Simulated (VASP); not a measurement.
# SiC (Fm-3m) in VASP: single point with PBE0

Aim: the single point of SiC with PBE0.

All numbers are computed with VASP 6.6.1; they aren't measurements. Logs are shortened: lines on timing, memory, paths and dates and some standing lists are left out, and cuts for length are marked.

### 1 The cell of the first run

Symmetry: Fm-3m, No. 225, cubic system. Conventional cell: a = 3.719 Å, b = 3.719 Å, c = 3.719 Å, α = 90.00°, β = 90.00°, γ = 90.00°. Within 2.5 Å of Si (site symmetry m-3m) lie 6 C at 1.86 Å. Within 2.5 Å of C (site symmetry m-3m) lie 6 Si at 1.86 Å.

### 2 Single point, PBE0 (6.43 Å³/atom)

POSCAR

```
SiC
1.0
    0.0000000000      1.8594431447      1.8594431447
    1.8594431447      0.0000000000      1.8594431447
    1.8594431447      1.8594431447      0.0000000000
Si C
1 1
Direct
    0.0000000000      0.0000000000      0.0000000000
    0.5000000000      0.5000000000      0.5000000000
```

INCAR.step1

```
  PREC = Accurate
  ENCUT = 520
  EDIFF = 1E-5
  ISMEAR = 0
  SIGMA = 0.05
  LREAL = False
  LASPH = True
  NELM = 100
  ALGO = Normal
  ISIF = 2
  LWAVE = True
  GGA = PE
  NBANDS = 11
```

INCAR.step2

```
  PREC = Accurate
  ENCUT = 520
  EDIFF = 1E-6
  ISMEAR = 0
  SIGMA = 0.05
  LREAL = False
  LASPH = True
  NELM = 100
  ALGO = Normal
  ISIF = 2
  LWAVE = False
  LCHARG = True
  GGA = PE
  LHFCALC = True
  AEXX = 0.25
  PRECFOCK = Normal
  LELF = True
  LVHAR = True
  ISTART = 1
  NBANDS = 11
```

KPOINTS

```
Automatic mesh
0
Gamma
  10 10 10
```

Potentials or basis: VASP PAW PBE potentials, release 64 (Si, C).

Command:

```console
$ cat potpaw_PBE.64/Si/POTCAR potpaw_PBE.64/C/POTCAR > POTCAR
$ cp INCAR.step1 INCAR
$ mpirun -np 1 vasp_std > vasp.out
$ cp INCAR.step2 INCAR
$ mpirun -np 1 vasp_std > vasp.out
```

OUTCAR:

```text
PREC = Accurate
   ENCUT = 520
   EDIFF = 1E-6
   ISMEAR = 0
   LREAL = False
   LASPH = True
   NELM = 100
   ISIF = 2
   GGA = PE
   LHFCALC = True
   AEXX = 0.25
   PRECFOCK = Normal
   ISTART = 1

 ion  position               nearest neighbor table
   1  0.000  0.000  0.000-   2 1.86   2 1.86   2 1.86   2 1.86   2 1.86   2 1.86
   2  0.500  0.500  0.500-   1 1.86   1 1.86   1 1.86   1 1.86   1 1.86   1 1.86

  LATTYP: Found a face centered cubic cell.
 ALAT       =     3.7188862894

  Lattice vectors:

 A1 = (   0.0000000000,   1.8594431447,   1.8594431447)
 A2 = (   1.8594431447,   0.0000000000,   1.8594431447)
 A3 = (   1.8594431447,   1.8594431447,   0.0000000000)

Analysis of symmetry for initial positions (statically):
=====================================================================
 Subroutine PRICEL returns:
 Original cell was already a primitive cell.

 Routine SETGRP: Setting up the symmetry group for a
 face centered cubic supercell.

 Subroutine GETGRP returns: Found 48 space group operations
 (whereof 48 operations were pure point group operations)
 out of a pool of 48 trial point group operations.

The static configuration has the point symmetry O_h .

Analysis of symmetry for dynamics (positions and initial velocities):
=====================================================================
 Subroutine PRICEL returns:
 Original cell was already a primitive cell.

 Routine SETGRP: Setting up the symmetry group for a
 face centered cubic supercell.

 Subroutine GETGRP returns: Found 48 space group operations
 (whereof 48 operations were pure point group operations)
 out of a pool of 48 trial point group operations.

The dynamic configuration has the point symmetry O_h .

 Subroutine INISYM returns: Found 48 space group operations
 (whereof 48 operations are pure point group operations),
 and found     1 'primitive' translations

----------------------------------------------------------------------------------------

                                     Primitive cell

  volume of cell :      12.8582

  direct lattice vectors                    reciprocal lattice vectors
     0.000000000  1.859443145  1.859443145    -0.268897708  0.268897708  0.268897708
     1.859443145  0.000000000  1.859443145     0.268897708 -0.268897708  0.268897708
     1.859443145  1.859443145  0.000000000     0.268897708  0.268897708 -0.268897708

  length of vectors
     2.629649714  2.629649714  2.629649714     0.465744493  0.465744493  0.465744493

  position of ions in fractional coordinates (direct lattice)
     0.000000000  0.000000000  0.000000000
     0.500000000  0.500000000  0.500000000

  ion indices of the primitive-cell ions
   primitive index   ion index
                 1           1
                 2           2

----------------------------------------------------------------------------------------

 KPOINTS: Automatic mesh

Automatic generation of k-mesh.
 Grid dimensions read from file:
 generate k-points for:   10   10   10

 Generating k-lattice:

  Cartesian coordinates                     Fractional coordinates (reciprocal lattice)
    -0.026889771  0.026889771  0.026889771     0.100000000  0.000000000  0.000000000
     0.026889771 -0.026889771  0.026889771     0.000000000  0.100000000  0.000000000
     0.026889771  0.026889771 -0.026889771     0.000000000  0.000000000  0.100000000

  Length of vectors
     0.046574449  0.046574449  0.046574449

  Shift w.r.t. Gamma in fractional coordinates (k-lattice)
     0.000000000  0.000000000  0.000000000

 Subroutine IBZKPT returns following result:
 ===========================================

 Found     47 irreducible k-points:

 Following reciprocal coordinates:
            Coordinates               Weight
  0.000000  0.000000  0.000000      1.000000
  0.100000  0.000000  0.000000      8.000000
  0.200000  0.000000  0.000000      8.000000
  0.300000  0.000000  0.000000      8.000000
  0.400000  0.000000  0.000000      8.000000
  0.500000  0.000000  0.000000      4.000000
[... 16 lines left out ...]
  0.300000  0.300000  0.000000      6.000000
  0.400000  0.300000  0.000000     24.000000
 [... further k-points ...]
   k-points           NKPTS =     47   k-points in BZ     NKDIM =   1000   number of bands    NBANDS=     11
   number of dos      NEDOS =    301   number of ions     NIONS =      2
   total plane-waves  NPLWV =   8000
   dimension x,y,z NGX =    20 NGY =   20 NGZ =   20
   dimension x,y,z NGXF=    40 NGYF=   40 NGZF=   40
   ions per type =               1   1
   NGX,Y,Z   is equivalent  to a cutoff of  12.64, 12.64, 12.64 a.u.
   NGXF,Y,Z  is equivalent  to a cutoff of  25.29, 25.29, 25.29 a.u.
 SYSTEM =  unknown system
   PREC   = accura    normal or accurate (medium, high low for compatibility)
   ISTART =      1    job   : 0-new  1-cont  2-samecut
   ICHARG =      0    charge: 1-file 2-atom 10-const
   ISPIN  =      1    spin polarized calculation?
   LNONCOLLINEAR =      F non collinear calculations
   LSORBIT =      F    spin-orbit coupling
   LASPH  =      T    aspherical Exc in radial PAW
   ENCUT  =  520.0 eV  38.22 Ry    6.18 a.u.   4.89  4.89  4.89*2*pi/ulx,y,z
   NELM   =    100;   NELMIN=  2; NELMDL=  0     # of ELM steps
   EDIFF  = 0.1E-05   stopping-criterion for ELM
   LREAL  =      F    real-space projection
   EDIFFG = 0.1E-04   stopping-criterion for IOM
   NSW    =      0    number of steps for IOM
   IBRION =     -1    ionic relax: 0-MD 1-quasi-New 2-CG
   NFREE  =      0    steps in history (QN), initial steepest desc. (CG)
   ISIF   =      2    stress and relaxation
   ISYM   =      3    0-nonsym 1-usesym 2-fastsym
   POTIM  = 0.5000    time-step for ionic-motion
   TEBEG  =    0.0;   TEEND  =   0.0 temperature during run
   PSTRESS=    0.0 pullay stress
   NELECT =       8.0000    total number of electrons
   NUPDOWN=      -1.0000    fix difference up-down
   EMIN   =  10.00;   EMAX   =-10.00  energy-range for DOS
   EFERMI =   0.00;   METHOD = LEGACY
   ISMEAR =     0;   SIGMA  =   0.05  broadening in eV -4-tet -1-fermi 0-gaus
   EFERMI_NEDOS =   21; number of points for ismear=-14 and -15
   IALGO  =     38    algorithm
   IMIX   =      1    mixing-type and parameters
     AMIX     =   0.40;   BMIX     =  1.00
     AMIX_MAG =   1.60;   BMIX_MAG =  1.00
  volume/ion in A,a.u.               =       6.43        43.39
  Fermi-wavevector in a.u.,A,eV,Ry     =   1.397586  2.641055 26.575540  1.953247
  Thomas-Fermi vector in A             =   2.520828
   LORBIT       =      0    0 simple, 1 ext, 2 COOP (PROOUT), +10 PAW based schemes
   GGA     = PE    functional components
   LHFCALC =     T    Hartree Fock is set to
   PRECFOCK=normal    Normal, Fast or Accurate (Low or Medium for compatibility)
   ENCUT4O =  -1.0   cutoff for four orbital integrals eV
   NKREDX  =     1    reduce k-point grid by
   NKREDY  =     1    reduce k-point grid by
   NKREDZ  =     1    reduce k-point grid by
   AEXX    =    0.2500 exact exchange contribution
   HFSCREEN=    0.0000 screening length (either q_TF or 0.3 A-1)
   HFSCREENC=   0.0000 screening length for correlation (either q_TF or 0.3 A-1)
   ENCUTFOCK=  -1.0 apply spherical cutoff to Coloumb kernel
   IVDW    =     0    specifies the selected vdW correction
   LEPSILON=     F    determine dielectric tensor
   LRPA    =     F    only Hartree local field effects (RPA)
 non-spin polarized calculation
 Gauss-broadening in eV      SIGMA  =   0.05
  energy-cutoff  :      520.00
  volume of cell :       12.86
 maximum number of plane-waves:       359
  NGX = 16; NGY = 16; NGZ = 16

 number of electron       8.0000000 magnetization

 Free energy of the ion-electron system (eV)
  ---------------------------------------------------
  ext. energy  EPLUGINS =         0.00000000
  ---------------------------------------------------
  free energy    TOTEN  =       -16.02082321 eV

  energy without entropy =      -16.02082321  energy(sigma->0) =      -16.02082321

 E-fermi :  16.0785     XC(G=0): -10.8715

 val. band max:       15.8258827229   @ k =   0.0000   0.0000   0.0000
 cond. band min:      18.4988969915   @ k =   0.5000   0.5000   0.0000
 fundamental gap:      2.6730142687
 Fermi energy:        16.0784788255

 k-point     1 :       0.0000    0.0000    0.0000
  band No.  band energies     occupation
      1      -7.9450      2.00000
      2      15.8259      2.00000
      3      15.8259      2.00000
      4      15.8259      2.00000
      5      26.8173      0.00000
      6      26.8173      0.00000
      7      26.8173      0.00000
      8      30.9653      0.00000
      9      33.4177      0.00000
     10      33.4177      0.00000
     11      33.9816      0.00000

 k-point     2 :       0.1000    0.0000    0.0000
  band No.  band energies     occupation
      1      -7.6341      2.00000
      2      14.2011      2.00000
      3      15.5505      2.00000
      4      15.5505      2.00000
      5      26.4681      0.00000
      6      27.4091      0.00000
      7      27.4091      0.00000
      8      31.0675      0.00000
      9      31.0675      0.00000
     10      31.4865      0.00000
     11      34.3527      0.00000

 k-point     3 :       0.2000    0.0000    0.0000
  band No.  band energies     occupation
      1      -6.7062      2.00000
      2      10.6755      2.00000
      3      14.9490      2.00000
      4      14.9490      2.00000
      5      25.9356      0.00000
      6      27.3748      0.00000
      7      27.3748      0.00000
      8      30.6764      0.00000
      9      30.6764      0.00000
     10      32.8830      0.00000
     11      33.3355      0.00000
[... 267 lines left out ...]
 k-point    23 :       0.3000    0.3000    0.0000
  band No.  band energies     occupation
      1      -4.2700      2.00000
      2       9.6441      2.00000
      3      11.3080      2.00000
      4      11.3080      2.00000
      5      20.3679      0.00000
      6      20.7912      0.00000
      7      34.6685      0.00000
      8      34.6685      0.00000
      9      35.1432      0.00000
     10      36.7590      0.00000
     11      40.5230      0.00000

 k-point    24 :       0.4000    0.3000    0.0000
  band No.  band energies     occupation
      1      -2.7820      2.00000
      2       7.4698      2.00000
      3       9.7226      2.00000
      4      10.8655      2.00000
      5      19.8866      0.00000
      6      21.3801      0.00000
      7      33.4830      0.00000
      8      34.3845      0.00000
      9      36.9553      0.00000
     10      39.9838      0.00000
     11      41.6120      0.00000

 [... further k-points ...]

------------------------ aborting loop because EDIFF is reached ----------------------------------------

  FORCE on cell =-STRESS in cart. coord.  units (eV):
  Direction    XX          YY          ZZ          XY          YZ          ZX
  --------------------------------------------------------------------------------------
  -------------------------------------------------------------------------------------
  Total        8.3709253      8.3709253      8.3709253     -0.0000000      0.0000000     -0.0000000
  in kB     1043.0505207   1043.0505207   1043.0505207     -0.0000000      0.0000000     -0.0000000
  external PRESSURE =    1043.0505207 kB  Pullay stress =       0.0000000 kB

 VOLUME and BASIS-vectors are now :
 -----------------------------------------------------------------------------
  energy-cutoff  :      520.00
  volume of cell :       12.86
      direct lattice vectors                 reciprocal lattice vectors
     0.000000000  1.859443145  1.859443145    -0.268897708  0.268897708  0.268897708
     1.859443145  0.000000000  1.859443145     0.268897708 -0.268897708  0.268897708
     1.859443145  1.859443145  0.000000000     0.268897708  0.268897708 -0.268897708

 POSITION                                       TOTAL-FORCE (eV/Angst)
 -----------------------------------------------------------------------------------
      0.00000      0.00000      0.00000        -0.000000     -0.000000      0.000000
      1.85944      1.85944      1.85944         0.000000      0.000000     -0.000000
 -----------------------------------------------------------------------------------
    total drift:                                0.000000      0.000000      0.000000

  FREE ENERGIE OF THE ION-ELECTRON SYSTEM (eV)
  ---------------------------------------------------
  free  energy   TOTEN  =       -16.0208232108 eV

  energy  without entropy=      -16.0208232108  energy(sigma->0) =      -16.02082321
```

Run time: 53 min. Hardware: 1 thread of Oxide Virtual Turin-like, shared host; peak memory 0.11 GiB.

Results:

```yaml
Free_energy: -16.0208 eV
Pressure: 104.3 GPa
Band_gap_on_the_k_mesh: 2.67 eV (least direct gap 8.57 eV)
```

Caveat: the cell stands under pressure; the PAW data sets were made with another functional, which shifts forces and pressure a little.
